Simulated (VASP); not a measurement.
# NaH2 (Fd-3m) in VASP: notebook

The runs below take NaH2 through single point, relaxation of cell and atoms, with PBE.

Program: VASP 6.6.1. These are calculated values, not measurements. Logs are shortened: lines on timing, memory, paths and dates and some standing lists are left out, and cuts for length are marked.

## (1) The cell of the first run

The structure is cubic, space group Fd-3m (No. 227). Conventional cell: a = 6.234 Å, b = 6.234 Å, c = 6.234 Å, α = 90.00°, β = 90.00°, γ = 90.00°. Within 3.4 Å of Na (site symmetry -43m) lie 12 H at 2.58 Å and 4 Na at 2.70 Å. Within 2.9 Å of H (site symmetry -3m) lie 6 H at 2.20 Å and 6 Na at 2.58 Å.

## (2) Single point, PBE

File INCAR:

```
SYSTEM = NaH2
  ALGO = Normal
  EDIFF = 1E-7
  ENCUT = 520
  GGA = PE
  ISIF = 2
  ISMEAR = 0
  LASPH = .TRUE.
  LCHARG = .FALSE.
  LREAL = .FALSE.
  LWAVE = .FALSE.
  NBANDS = 18
  NELM = 100
  PREC = Accurate
  SIGMA = 0.1
```

File KPOINTS:

```
k-points
0
G
  10 10 10
  0 0 0
```

File POSCAR:

```
NaH2
1.0
    0.0000000000      3.1170515332      3.1170515332
    3.1170515332      0.0000000000      3.1170515332
    3.1170515332      3.1170515332      0.0000000000
Na H
2 4
Direct
    0.0000000000      0.0000000000      0.0000000000
    0.2500000000      0.2500000000      0.2500000000
    0.6250000000      0.6250000000      0.6250000000
    0.1250000000      0.6250000000      0.6250000000
    0.6250000000      0.6250000000      0.1250000000
    0.6250000000      0.1250000000      0.6250000000
```

Potentials or basis: VASP PAW PBE potentials, release 64 (Na_pv, H).

On the command line:

```
$ cat potpaw_PBE.64/Na_pv/POTCAR potpaw_PBE.64/H/POTCAR > POTCAR
$ mpirun -np 1 vasp_std > vasp.out
```

OUTCAR:

```text
SYSTEM = NaH2
   EDIFF = 1E-7
   ENCUT = 520
   GGA = PE
   ISIF = 2
   ISMEAR = 0
   LASPH = .TRUE.
   LREAL = .FALSE.
   NELM = 100
   PREC = Accurate

 ion  position               nearest neighbor table
   1  0.000  0.000  0.000-   2 2.70   2 2.70   2 2.70   2 2.70
   2  0.250  0.250  0.250-   1 2.70   1 2.70   1 2.70   1 2.70
   3  0.625  0.625  0.625-
   4  0.125  0.625  0.625-
   5  0.625  0.625  0.125-
   6  0.625  0.125  0.625-

  LATTYP: Found a face centered cubic cell.
 ALAT       =     6.2341030664

  Lattice vectors:

 A1 = (   0.0000000000,   3.1170515332,   3.1170515332)
 A2 = (   3.1170515332,   0.0000000000,   3.1170515332)
 A3 = (   3.1170515332,   3.1170515332,   0.0000000000)

Analysis of symmetry for initial positions (statically):
=====================================================================
 Subroutine PRICEL returns:
 Original cell was already a primitive cell.

 Routine SETGRP: Setting up the symmetry group for a
 face centered cubic supercell.

 Subroutine GETGRP returns: Found 48 space group operations
 (whereof 24 operations were pure point group operations)
 out of a pool of 48 trial point group operations.

The static configuration has the point symmetry T_d .
 The point group associated with its full space group is O_h .

Analysis of symmetry for dynamics (positions and initial velocities):
=====================================================================
 Subroutine PRICEL returns:
 Original cell was already a primitive cell.

 Routine SETGRP: Setting up the symmetry group for a
 face centered cubic supercell.

 Subroutine GETGRP returns: Found 48 space group operations
 (whereof 24 operations were pure point group operations)
 out of a pool of 48 trial point group operations.

The dynamic configuration has the point symmetry T_d .
 The point group associated with its full space group is O_h .

 Subroutine INISYM returns: Found 48 space group operations
 (whereof 24 operations are pure point group operations),
 and found     1 'primitive' translations

----------------------------------------------------------------------------------------

                                     Primitive cell
[... 93 lines left out ...]
   ISPIN  =      1    spin polarized calculation?
   LNONCOLLINEAR =      F non collinear calculations
   LSORBIT =      F    spin-orbit coupling
   LASPH  =      T    aspherical Exc in radial PAW
   ENCUT  =  520.0 eV  38.22 Ry    6.18 a.u.   8.20  8.20  8.20*2*pi/ulx,y,z
   NELM   =    100;   NELMIN=  2; NELMDL= -5     # of ELM steps
   EDIFF  = 0.1E-06   stopping-criterion for ELM
   LREAL  =      F    real-space projection
   EDIFFG = 0.1E-05   stopping-criterion for IOM
   NSW    =      0    number of steps for IOM
   IBRION =     -1    ionic relax: 0-MD 1-quasi-New 2-CG
   NFREE  =      0    steps in history (QN), initial steepest desc. (CG)
   ISIF   =      2    stress and relaxation
   ISYM   =      2    0-nonsym 1-usesym 2-fastsym
   POTIM  = 0.5000    time-step for ionic-motion
   TEBEG  =    0.0;   TEEND  =   0.0 temperature during run
   PSTRESS=    0.0 pullay stress
   NELECT =      18.0000    total number of electrons
   NUPDOWN=      -1.0000    fix difference up-down
   EMIN   =  10.00;   EMAX   =-10.00  energy-range for DOS
   EFERMI =   0.00;   METHOD = LEGACY
   ISMEAR =     0;   SIGMA  =   0.10  broadening in eV -4-tet -1-fermi 0-gaus
   EFERMI_NEDOS =   21; number of points for ismear=-14 and -15
   IALGO  =     38    algorithm
   IMIX   =      4    mixing-type and parameters
     AMIX     =   0.40;   BMIX     =  1.00
     AMIX_MAG =   1.60;   BMIX_MAG =  1.00
  volume/ion in A,a.u.               =      10.10        68.13
  Fermi-wavevector in a.u.,A,eV,Ry     =   1.092475  2.064479 16.238589  1.193503
  Thomas-Fermi vector in A             =   2.228742
   LORBIT       =      0    0 simple, 1 ext, 2 COOP (PROOUT), +10 PAW based schemes
   GGA     = PE    functional components
   LHFCALC =     F    Hartree Fock is set to
   AEXX    =    0.0000 exact exchange contribution
   IVDW    =     0    specifies the selected vdW correction
   LEPSILON=     F    determine dielectric tensor
   LRPA    =     F    only Hartree local field effects (RPA)
 non-spin polarized calculation
 Gauss-broadening in eV      SIGMA  =   0.10
  energy-cutoff  :      520.00
  volume of cell :       60.57
 maximum number of plane-waves:      1660
 NGX is ok and might be reduce to    36
   NGX = 17   NGY = 17   NGZ = 17

 number of electron      18.0000006 magnetization

 Free energy of the ion-electron system (eV)
  ---------------------------------------------------
  ext. energy  EPLUGINS =         0.00000000
  ---------------------------------------------------
  free energy    TOTEN  =       -11.31947303 eV

  energy without entropy =      -11.30427905  energy(sigma->0) =      -11.31187604

 E-fermi :   0.3768     XC(G=0):  -8.5206

 val. band max:        0.3695102207   @ k =   0.4000   0.3000   0.0000
 cond. band min:       0.3850787777   @ k =   0.5000   0.3000   0.1000
 fundamental gap:      0.0155685570
 Fermi energy:         0.3768134601

 k-point     1 :       0.0000    0.0000    0.0000
  band No.  band energies     occupation
      1     -23.6786      2.00000
      2     -23.6786      2.00000
      3     -23.6786      2.00000
      4     -23.5121      2.00000
      5     -23.5121      2.00000
      6     -23.5121      2.00000
[... 481 lines left out ...]
      5     -23.4769      2.00000
      6     -23.4756      2.00000
[... 10 lines left out ...]
     17      12.8818      0.00000
     18      13.7348      0.00000

 [... further k-points ...]
[... 5 lines left out ...]
  --------------------------------------------------------------------------------------
  -------------------------------------------------------------------------------------
  Total       -0.0263913     -0.0263913     -0.0263913      0.0000000      0.0000000     -0.0000000
  in kB       -0.6980875     -0.6980875     -0.6980875      0.0000000      0.0000000     -0.0000000
  external PRESSURE =      -0.6980875 kB  Pullay stress =       0.0000000 kB

 VOLUME and BASIS-vectors are now :
 -----------------------------------------------------------------------------
  energy-cutoff  :      520.00
  volume of cell :       60.57
      direct lattice vectors                 reciprocal lattice vectors
     0.000000000  3.117051533  3.117051533    -0.160407999  0.160407999  0.160407999
     3.117051533  0.000000000  3.117051533     0.160407999 -0.160407999  0.160407999
     3.117051533  3.117051533  0.000000000     0.160407999  0.160407999 -0.160407999

 POSITION                                       TOTAL-FORCE (eV/Angst)
 -----------------------------------------------------------------------------------
      0.00000      0.00000      0.00000        -0.000000     -0.000000     -0.000000
      1.55853      1.55853      1.55853         0.000000      0.000000      0.000000
      3.89631      3.89631      3.89631        -0.000000      0.000000      0.000000
      3.89631      2.33779      2.33779        -0.000000      0.000000      0.000000
      2.33779      2.33779      3.89631        -0.000000      0.000000      0.000000
      2.33779      3.89631      2.33779        -0.000000      0.000000      0.000000
 -----------------------------------------------------------------------------------
    total drift:                                0.000000     -0.000000      0.000000

  FREE ENERGIE OF THE ION-ELECTRON SYSTEM (eV)
  ---------------------------------------------------
  free  energy   TOTEN  =       -11.3194730273 eV

  energy  without entropy=      -11.3042790489  energy(sigma->0) =      -11.31187604
```

OSZICAR:

```text
N       E                     dE             d eps       ncg     rms          rms(c)
DAV:   1     0.126248838396E+03    0.12625E+03   -0.92230E+03  1692   0.106E+03
DAV:   2    -0.423707959295E+01   -0.13049E+03   -0.12665E+03  1748   0.294E+02
DAV:   3    -0.116542793519E+02   -0.74172E+01   -0.73429E+01  1970   0.727E+01
DAV:   4    -0.117595106307E+02   -0.10523E+00   -0.10515E+00  2078   0.949E+00
DAV:   5    -0.117609377252E+02   -0.14271E-02   -0.14270E-02  2088   0.108E+00    0.239E+00
DAV:   6    -0.114450047330E+02    0.31593E+00   -0.18877E-01  2414   0.311E+00    0.122E+00
DAV:   7    -0.113181807434E+02    0.12682E+00   -0.28602E-01  2522   0.266E+00    0.355E-01
DAV:   8    -0.113198139188E+02   -0.16332E-02   -0.13059E-02  1952   0.130E+00    0.836E-02
DAV:   9    -0.113195132538E+02    0.30067E-03   -0.16289E-03  2432   0.474E-01    0.326E-02
DAV:  10    -0.113194725523E+02    0.40701E-04   -0.14357E-04  2206   0.714E-02    0.345E-03
DAV:  11    -0.113194732981E+02   -0.74575E-06   -0.34321E-06  1962   0.121E-02    0.277E-03
DAV:  12    -0.113194730253E+02    0.27283E-06   -0.38606E-07  1910   0.302E-03    0.223E-04
DAV:  13    -0.113194730273E+02   -0.20750E-08   -0.15402E-08  1028   0.708E-04
   1 F= -.11319473E+02 E0= -.11311876E+02  d E =-.151940E-01
```

Run time: 40 s. Hardware: 1 thread of Intel Xeon Platinum 8488C (Sapphire Rapids), shared host; peak memory 0.2 GiB.

What came out:

```yaml
Free_energy: -11.3195 eV
Pressure: -0.1 GPa
Band_gap_on_the_k_mesh: zero (bands 9 and 10 overlap by 1.43 eV)
```

## (3) Single point, PBE

File INCAR:

```
  PREC = Accurate
  ENCUT = 520
  EDIFF = 1E-7
  ISMEAR = 0
  SIGMA = 0.1
  LREAL = F
  LASPH = T
  NELM = 100
  ALGO = Fast
  ISIF = 2
  LWAVE = F
  LCHARG = T
  GGA = PE
  LELF = T
  LVHAR = T
  NBANDS = 18
```

File KPOINTS:

```
Automatic mesh
0
Gamma
  10 10 10
```

POSCAR is that of step 2.

Potentials or basis: VASP PAW PBE potentials, release 64 (Na_pv, H).

On the command line:

```
$ cat potpaw_PBE.64/Na_pv/POTCAR potpaw_PBE.64/H/POTCAR > POTCAR
$ mpirun -np 1 vasp_std > vasp.out
```

OUTCAR:

```text
PREC = Accurate
   ENCUT = 520
   EDIFF = 1E-7
   ISMEAR = 0
   LREAL = F
   LASPH = T
   NELM = 100
   ISIF = 2
   GGA = PE

 ion  position               nearest neighbor table
   1  0.000  0.000  0.000-   2 2.70   2 2.70   2 2.70   2 2.70
   2  0.250  0.250  0.250-   1 2.70   1 2.70   1 2.70   1 2.70
   3  0.625  0.625  0.625-
   4  0.125  0.625  0.625-
   5  0.625  0.625  0.125-
   6  0.625  0.125  0.625-

  LATTYP: Found a face centered cubic cell.
 ALAT       =     6.2341030664
[... 711 lines left out ...]
  -------------------------------------------------------------------------------------
  Total       -0.0123443     -0.0123443     -0.0123443      0.0000000      0.0000000     -0.0000000
  in kB       -0.3265249     -0.3265249     -0.3265249      0.0000000      0.0000000     -0.0000000
  external PRESSURE =      -0.3265249 kB  Pullay stress =       0.0000000 kB

 VOLUME and BASIS-vectors are now :
 -----------------------------------------------------------------------------
  energy-cutoff  :      520.00
  volume of cell :       60.57
      direct lattice vectors                 reciprocal lattice vectors
     0.000000000  3.117051533  3.117051533    -0.160407999  0.160407999  0.160407999
     3.117051533  0.000000000  3.117051533     0.160407999 -0.160407999  0.160407999
     3.117051533  3.117051533  0.000000000     0.160407999  0.160407999 -0.160407999

 POSITION                                       TOTAL-FORCE (eV/Angst)
 -----------------------------------------------------------------------------------
      0.00000      0.00000      0.00000         0.000000      0.000000      0.000000
      1.55853      1.55853      1.55853        -0.000000     -0.000000     -0.000000
      3.89631      3.89631      3.89631        -0.000000      0.000000     -0.000000
      3.89631      2.33779      2.33779        -0.000000      0.000000     -0.000000
      2.33779      2.33779      3.89631        -0.000000      0.000000     -0.000000
      2.33779      3.89631      2.33779        -0.000000      0.000000     -0.000000
 -----------------------------------------------------------------------------------
    total drift:                                0.000000      0.000000     -0.000000

  FREE ENERGIE OF THE ION-ELECTRON SYSTEM (eV)
  ---------------------------------------------------
  free  energy   TOTEN  =       -11.3194730644 eV

  energy  without entropy=      -11.3042794622  energy(sigma->0) =      -11.31187626
```

It took 63 s on 1 thread of Intel Xeon Platinum 8488C (Sapphire Rapids), shared host; peak memory 0.21 GiB.

Results:

```yaml
Free_energy: -11.3195 eV
Pressure: 0.0 GPa
Band_gap_on_the_k_mesh: zero (bands 9 and 10 overlap by 1.43 eV)
```

Levels at points of the mesh, in eV from the Fermi level:
```
           k point  band 5  band 6  band 7  band 8  band 9  band 10  band 11  band 12  band 13  band 14
(0.00, 0.00, 0.00)  -23.89  -23.89   -6.74    0.78    0.78     0.78     6.81     6.81     6.81     6.96
(0.50, 0.00, 0.00)  -23.87  -23.87   -4.96   -3.02    0.40     0.40     4.40     6.49     6.49     8.31
(0.50, 0.50, 0.00)  -23.85  -23.85   -3.72   -3.72   -0.20    -0.20     3.74     3.74     9.21     9.21
```

## (4) Relaxation of cell and atoms, PBE

File INCAR:

```
PREC = Accurate
ENCUT = 600
EDIFF = 1E-7
ISMEAR = 0
SIGMA = 0.1
LREAL = F
LASPH = T
NELM = 100
ALGO = Normal
ISIF = 3
LWAVE = F
LCHARG = F
GGA = PE
IBRION = 2
NSW = 100
EDIFFG = -0.01
```

File KPOINTS:

```
regular mesh
0
Gamma
  10 10 10
```

POSCAR is that of step 3.

On the command line:

```
$ cat potpaw_PBE.64/Na_pv/POTCAR potpaw_PBE.64/H/POTCAR > POTCAR
$ mpirun -np 1 vasp_std > vasp.out
```

Run time: 33 s. Hardware: 1 thread of Intel Xeon Platinum 8488C (Sapphire Rapids), shared host; peak memory 0.21 GiB.

The run converged. Its results:

```
Free energy             : -11.3201 eV
Pressure after relaxing : 0.0 GPa
Band gap on the k mesh  : zero (bands 9 and 10 overlap by 1.43 eV)
```

Final structure:
```
CELL_PARAMETERS angstrom
0.00000 3.11705 3.11705
3.11705 0.00000 3.11705
3.11705 3.11705 0.00000
ATOMIC_POSITIONS crystal
Na 0.00000 0.00000 0.00000
Na 0.25000 0.25000 0.25000
H 0.62500 0.62500 0.62500
H 0.12500 0.62500 0.62500
H 0.62500 0.62500 0.12500
H 0.62500 0.12500 0.62500
```

Levels at points of the mesh, in eV from the Fermi level:
```csv
k point,band 6,band 7,band 8,band 9,band 10,band 11,band 12,band 13
"(0.00, 0.00, 0.00)",-23.89,-6.74,0.78,0.78,0.78,6.81,6.81,6.81
"(0.50, 0.00, 0.00)",-23.87,-4.96,-3.02,0.40,0.40,4.40,6.49,6.49
"(0.50, 0.50, 0.00)",-23.85,-3.72,-3.72,-0.20,-0.20,3.74,3.74,9.21
```

Caveat: the relaxation stopped at its first step, so nothing moved.
